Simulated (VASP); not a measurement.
# YbB2 (P6/mmm) in VASP: a series of runs

Aim: see how the results for YbB2 move with the level of theory and the settings. Levels: LDA, PBE. Tasks: single point.

All numbers are computed with VASP 6.6.1; they aren't measurements. Logs are shortened: lines on timing, memory, paths and dates and some standing lists are left out, and cuts for length are marked.

## 1. The cell of the first run

The structure is hexagonal, space group P6/mmm (No. 191). The conventional cell has a = 3.229 Å, b = 3.229 Å, c = 3.846 Å, α = 90.00°, β = 90.00°, γ = 120.00°. Yb (site symmetry 6/mmm) has 12 B at 2.68 Å and 6 Yb at 3.23 Å within 3.5 Å. B (site symmetry -6m2) has 3 B at 1.86 Å within 2.5 Å.

## 2. Single point, LDA

INCAR

```
SYSTEM = YbB2
ALGO = Normal
EDIFF = 1E-6
ENCUT = 520
GGA = CA
ISIF = 2
ISMEAR = 0
LASPH = .True.
LCHARG = .False.
LREAL = .False.
LWAVE = .False.
NBANDS = 22
NELM = 100
PREC = Accurate
SIGMA = 0.05
```

KPOINTS

```
k-points
0
Gamma
  12 12 10
  0 0 0
```

POSCAR

```
YbB2
1.0
    3.2294254605      0.0000000000      0.0000000000
   -1.6147127302      2.7967644884      0.0000000000
    0.0000000000      0.0000000000      3.8463098280
Yb B
1 2
Direct
    0.0000000000      0.0000000000      0.0000000000
    0.3333333333      0.6666666667      0.5000000000
    0.6666666667      0.3333333333      0.5000000000
```

Potentials or basis: VASP PAW PBE potentials, release 64 (Yb, B).

Run with:

```console
$ cat potpaw_PBE.64/Yb/POTCAR potpaw_PBE.64/B/POTCAR > POTCAR
$ mpirun -np 1 vasp_std > vasp.out
```

OUTCAR:

```text
SYSTEM = YbB2
   EDIFF = 1E-6
   ENCUT = 520
   GGA = CA
   ISIF = 2
   ISMEAR = 0
   LASPH = .True.
   LREAL = .False.
   NELM = 100
   PREC = Accurate

 ion  position               nearest neighbor table
   1  0.000  0.000  0.000-   2 2.68   3 2.68   2 2.68   3 2.68   2 2.68   2 2.68   3 2.68   3 2.68
                             3 2.68   3 2.68   2 2.68   2 2.68
   2  0.333  0.667  0.500-   3 1.86   3 1.86   3 1.86   1 2.68   1 2.68   1 2.68   1 2.68   1 2.68
                             1 2.68
   3  0.667  0.333  0.500-   2 1.86   2 1.86   2 1.86   1 2.68   1 2.68   1 2.68   1 2.68   1 2.68
                             1 2.68

  LATTYP: Found a hexagonal cell.
 ALAT       =     3.2294254605
 C/A-ratio  =     1.1910198501

  Lattice vectors:

 A1 = (   3.2294254605,   0.0000000000,   0.0000000000)
 A2 = (  -1.6147127302,   2.7967644884,   0.0000000000)
 A3 = (   0.0000000000,   0.0000000000,   3.8463098280)

Analysis of symmetry for initial positions (statically):
=====================================================================
 Subroutine PRICEL returns:
 Original cell was already a primitive cell.

 Routine SETGRP: Setting up the symmetry group for a
 hexagonal supercell.

 Subroutine GETGRP returns: Found 24 space group operations
 (whereof 24 operations were pure point group operations)
 out of a pool of 24 trial point group operations.

The static configuration has the point symmetry D_6h.

Analysis of symmetry for dynamics (positions and initial velocities):
=====================================================================
 Subroutine PRICEL returns:
 Original cell was already a primitive cell.

 Routine SETGRP: Setting up the symmetry group for a
 hexagonal supercell.

 Subroutine GETGRP returns: Found 24 space group operations
 (whereof 24 operations were pure point group operations)
 out of a pool of 24 trial point group operations.

The dynamic configuration has the point symmetry D_6h.

 Subroutine INISYM returns: Found 24 space group operations
 (whereof 24 operations are pure point group operations),
 and found     1 'primitive' translations

----------------------------------------------------------------------------------------

                                     Primitive cell

  volume of cell :      34.7396

  direct lattice vectors                    reciprocal lattice vectors
     3.229425460  0.000000000  0.000000000     0.309652603  0.178778014  0.000000000
    -1.614712730  2.796764488  0.000000000     0.000000000  0.357556027  0.000000000
[... 87 lines left out ...]
   EDIFF  = 0.1E-05   stopping-criterion for ELM
   LREAL  =      F    real-space projection
   EDIFFG = 0.1E-04   stopping-criterion for IOM
   NSW    =      0    number of steps for IOM
   IBRION =     -1    ionic relax: 0-MD 1-quasi-New 2-CG
   NFREE  =      0    steps in history (QN), initial steepest desc. (CG)
   ISIF   =      2    stress and relaxation
   ISYM   =      2    0-nonsym 1-usesym 2-fastsym
   POTIM  = 0.5000    time-step for ionic-motion
   TEBEG  =    0.0;   TEEND  =   0.0 temperature during run
   PSTRESS=    0.0 pullay stress
   NELECT =      30.0000    total number of electrons
   NUPDOWN=      -1.0000    fix difference up-down
   EMIN   =  10.00;   EMAX   =-10.00  energy-range for DOS
   EFERMI =   0.00;   METHOD = LEGACY
   ISMEAR =     0;   SIGMA  =   0.05  broadening in eV -4-tet -1-fermi 0-gaus
   EFERMI_NEDOS =   21; number of points for ismear=-14 and -15
   IALGO  =     38    algorithm
   IMIX   =      4    mixing-type and parameters
     AMIX     =   0.40;   BMIX     =  1.00
     AMIX_MAG =   1.60;   BMIX_MAG =  1.00
  volume/ion in A,a.u.               =      11.58        78.14
  Fermi-wavevector in a.u.,A,eV,Ry     =   1.558978  2.946042 33.067787  2.430414
  Thomas-Fermi vector in A             =   2.662404
   LORBIT       =      0    0 simple, 1 ext, 2 COOP (PROOUT), +10 PAW based schemes
   GGA     = CA    functional components
   LHFCALC =     F    Hartree Fock is set to
   AEXX    =    0.0000 exact exchange contribution
   IVDW    =     0    specifies the selected vdW correction
   LEPSILON=     F    determine dielectric tensor
   LRPA    =     F    only Hartree local field effects (RPA)
 non-spin polarized calculation
 Gauss-broadening in eV      SIGMA  =   0.05
  energy-cutoff  :      520.00
  volume of cell :       34.74
 maximum number of plane-waves:       960
   NGX = 13   NGY = 13   NGZ = 15

 number of electron      29.9999995 magnetization

 Free energy of the ion-electron system (eV)
  ---------------------------------------------------
  ext. energy  EPLUGINS =         0.00000000
  ---------------------------------------------------
  free energy    TOTEN  =       -20.31379677 eV

  energy without entropy =      -20.30918886  energy(sigma->0) =      -20.31149281

 E-fermi :   3.6995     XC(G=0): -12.4773

 val. band max:        3.6992787461   @ k =   0.5000   0.0000   0.1000
 cond. band min:       3.7023941246   @ k =   0.1667  -0.0000   0.1000
 fundamental gap:      0.0031153786
 Fermi energy:         3.6995027151

 k-point     1 :       0.0000    0.0000    0.0000
  band No.  band energies     occupation
      1     -46.8684      2.00000
      2     -19.2845      2.00000
      3     -18.8859      2.00000
      4     -18.8859      2.00000
      5      -7.2021      2.00000
      6       2.1253      2.00000
[... 589 lines left out ...]
     21      11.5981      0.00000
     22      13.9103      0.00000

 [... further k-points ...]

------------------------ aborting loop because EDIFF is reached ----------------------------------------

  FORCE on cell =-STRESS in cart. coord.  units (eV):
  Direction    XX          YY          ZZ          XY          YZ          ZX
  --------------------------------------------------------------------------------------
  -------------------------------------------------------------------------------------
  Total       -1.9114227     -1.9114227     -1.9408666     -0.0000000     -0.0000000      0.0000000
  in kB      -88.1539754    -88.1539754    -89.5119140     -0.0000000     -0.0000000      0.0000000
  external PRESSURE =     -88.6066216 kB  Pullay stress =       0.0000000 kB

 VOLUME and BASIS-vectors are now :
 -----------------------------------------------------------------------------
  energy-cutoff  :      520.00
  volume of cell :       34.74
      direct lattice vectors                 reciprocal lattice vectors
     3.229425460  0.000000000  0.000000000     0.309652603  0.178778014  0.000000000
    -1.614712730  2.796764488  0.000000000     0.000000000  0.357556027  0.000000000
     0.000000000  0.000000000  3.846309828     0.000000000  0.000000000  0.259989456

 POSITION                                       TOTAL-FORCE (eV/Angst)
 -----------------------------------------------------------------------------------
      0.00000      0.00000      0.00000         0.000000      0.000000      0.000000
     -0.00000      1.86451      1.92315         0.000000     -0.000000     -0.000000
      1.61471      0.93225      1.92315        -0.000000      0.000000      0.000000
 -----------------------------------------------------------------------------------
    total drift:                               -0.000000      0.000000     -0.000000

  FREE ENERGIE OF THE ION-ELECTRON SYSTEM (eV)
  ---------------------------------------------------
  free  energy   TOTEN  =       -20.3137967695 eV

  energy  without entropy=      -20.3091888578  energy(sigma->0) =      -20.31149281
```

OSZICAR:

```text
N       E                     dE             d eps       ncg     rms          rms(c)
DAV:   1     0.141114434933E+03    0.14111E+03   -0.10905E+04  7014   0.895E+03
DAV:   2    -0.398566703413E+01   -0.14510E+03   -0.13509E+03  6786   0.727E+02
DAV:   3    -0.211106234902E+02   -0.17125E+02   -0.16535E+02  6910   0.131E+02
[... 32 lines left out ...]
DAV:  36    -0.203138965446E+02    0.20862E-03   -0.31244E-04  8116   0.511E-01    0.253E+00
DAV:  37    -0.203138208022E+02    0.75742E-04   -0.14969E-04  9060   0.338E-01    0.134E+00
DAV:  38    -0.203138023030E+02    0.18499E-04   -0.36862E-05  8144   0.158E-01    0.644E-01
DAV:  39    -0.203137976892E+02    0.46138E-05   -0.11424E-05  6808   0.767E-02    0.286E-01
DAV:  40    -0.203137967695E+02    0.91968E-06   -0.24437E-06  4840   0.357E-02
   1 F= -.20313797E+02 E0= -.20311493E+02  d E =-.460791E-02
```

stdout:

```text
POSCAR found type information on POSCAR YbB
 POSCAR found :  2 types and       3 ions
 scaLAPACK will be used
 -----------------------------------------------------------------------------
|                                                                             |
|                                                                             |
|     You enforced a specific xc type in the INCAR file but a different       |
|     I HOPE YOU KNOW WHAT YOU ARE DOING!                                     |
|                                                                             |
 -----------------------------------------------------------------------------

 LDA part: xc-table for (Slater(with rela. corr.)+CA(PZ))
 , standard interpolation
 POSCAR, INCAR and KPOINTS ok, starting setup
 FFT: planning ... GRIDC
 FFT: planning ... GRID_SOFT
 FFT: planning ... GRID
 WAVECAR not read
 entering main loop
```

It took 2.5 min on 1 thread of AMD EPYC 9R45 (Zen 5), shared host; peak memory 0.19 GiB.

What came out:

* Free energy: -20.3138 eV
* Pressure: -8.9 GPa
* Band gap on the k mesh: zero (bands 15 and 16 overlap by 1.30 eV)

Caveat: the cell stands under tension; the PAW data sets were made with another functional, which shifts forces and pressure a little; spin-orbit coupling is left out, which moves the levels of the heavy elements. Spin polarisation is off, so any magnetic state and its effect on volume and gap are missing.

## 3. Single point, PBE (11.81 Å³/atom)

This run uses another cell than the first one, of 11.81 Å³/atom.

INCAR

```
SYSTEM = YbB2
ALGO = Normal
EDIFF = 1E-6
ENCUT = 520
GGA = PE
ISIF = 2
ISMEAR = 0
LASPH = .TRUE.
LCHARG = .FALSE.
LREAL = .FALSE.
LWAVE = .FALSE.
NBANDS = 22
NELM = 100
PREC = Accurate
SIGMA = 0.05
```

KPOINTS

```
k-points
0
G
  12 12 10
  0 0 0
```

POSCAR

```
YbB2
1.0
    3.2485228492      0.0000000000      0.0000000000
   -1.6242614246      2.8133033122      0.0000000000
    0.0000000000      0.0000000000      3.8772438386
Yb B
1 2
Direct
    0.0000000000      0.0000000000      0.0000000000
    0.3333333333      0.6666666667      0.5000000000
    0.6666666667      0.3333333333      0.5000000000
```

Potentials or basis: VASP PAW PBE potentials, release 64 (Yb, B).

Run with:

```console
$ cat potpaw_PBE.64/Yb/POTCAR potpaw_PBE.64/B/POTCAR > POTCAR
$ mpirun -np 1 vasp_std > vasp.out
```

It took 3 min on 1 thread of AMD EPYC 9R45 (Zen 5), shared host; peak memory 0.21 GiB.

Results (log left out):

| Property | Result |
| --- | --- |
| Free energy | -18.1312 eV |
| Pressure | -1.8 GPa |
| Band gap on the k mesh | zero (bands 15 and 16 overlap by 1.24 eV) |

Levels at points of the mesh, in eV from the Fermi level:
```csv
k point,band 13,band 14,band 15,band 16,band 17,band 18
"(0.00, 0.00, 0.00)",-0.31,-0.30,-0.30,0.04,6.33,6.37
"(0.50, 0.00, 0.00)",-0.31,-0.24,0.06,0.15,3.51,5.81
"(0.00, 0.00, 0.50)",-0.27,0.98,0.98,3.66,3.66,3.87
"(0.50, 0.00, 0.50)",-0.35,-0.29,-0.25,-0.10,5.40,6.17
```

Caveat: spin-orbit coupling is left out, which moves the levels of the heavy elements. Spin polarisation is off, so any magnetic state and its effect on volume and gap are missing.

## 4. Single point, PBE (12.04 Å³/atom)

This run uses another cell than the first one, of 12.04 Å³/atom.

INCAR

```
SYSTEM = YbB2
ALGO     = Normal         ! electronic algorithm
EDIFF    = 1E-7           ! SCF threshold, eV
ENCUT    = 520            ! plane-wave cutoff, eV
GGA      = PE             ! functional
ISIF     = 2              ! what is computed and relaxed
ISMEAR   = 0              ! smearing method
LASPH    = .True.         ! aspherical terms in the spheres
LCHARG   = .False.        ! write CHGCAR
LREAL    = .False.        ! projectors in reciprocal space
LWAVE    = .False.        ! write WAVECAR
NBANDS   = 22             ! bands
NELM     = 60             ! most SCF steps
PREC     = Accurate       ! precision mode
SIGMA    = 0.05           ! smearing width, eV
```

KPOINTS

```
k-points
0
Gamma
  12 12 10
  0 0 0
```

POSCAR

```
YbB2
1.0
    3.2678218285      0.0000000000      0.0000000000
   -1.6339109143      2.8300167185      0.0000000000
    0.0000000000      0.0000000000      3.9067119840
Yb B
1 2
Direct
    0.0000000000      0.0000000000      0.0000000000
    0.3333333333      0.6666666667      0.5000000000
    0.6666666667      0.3333333333      0.5000000000
```

Run with:

```console
$ cat potpaw_PBE.64/Yb/POTCAR potpaw_PBE.64/B/POTCAR > POTCAR
$ mpirun -np 1 vasp_std > vasp.out
```

Wall time 2.8 min (1 thread of AMD EPYC 9R45 (Zen 5), shared host); peak memory 0.2 GiB.

It converged, with:

| Quantity | Value |
| --- | --- |
| Free energy | -18.1151 eV |
| Pressure | -4.7 GPa |
| Band gap on the k mesh | zero (bands 15 and 16 overlap by 1.21 eV) |

Levels at points of the mesh, in eV from the Fermi level:
```
           k point  band 12  band 13  band 14  band 15  band 16  band 17  band 18  band 19
(0.00, 0.00, 0.00)    -0.33    -0.31    -0.28    -0.28     0.03     6.18     6.28     6.28
(0.50, 0.00, 0.00)    -0.33    -0.30    -0.23     0.05     0.19     3.44     5.76     6.48
(0.00, 0.00, 0.50)    -0.27    -0.27     0.96     0.96     3.65     3.65     3.82     4.08
(0.50, 0.00, 0.50)    -0.39    -0.34    -0.28    -0.24    -0.11     5.29     6.07     8.12
```

Caveat: the cell stands under tension; spin-orbit coupling is left out, which moves the levels of the heavy elements.

## 5. Overview

```tsv
level	cell	gap on the mesh (eV)	pressure (GPa)
LDA	a = 3.229, b = 3.229, c = 3.846 Å, angles 90.0, 90.0, 120.0°, 3 atoms	none	-8.9
PBE	a = 3.249, b = 3.249, c = 3.877 Å, angles 90.0, 90.0, 120.0°, 3 atoms	none	-1.8
PBE	a = 3.268, b = 3.268, c = 3.907 Å, angles 90.0, 90.0, 120.0°, 3 atoms	none	-4.7
```

Alike in all rows: task single point; potentials or basis VASP PAW PBE potentials, release 64 (Yb, B); no spin polarisation; k mesh 12 × 12 × 10; cutoff (eV) 520; smearing gaussian 0.05 eV.

Caveats: spin-orbit coupling is left out, which moves the levels of the heavy elements; the cell stands under tension (at least some runs); the PAW data sets were made with another functional, which shifts forces and pressure a little (at least some runs).

Absolute energies hang on the potentials; compare differences alone.
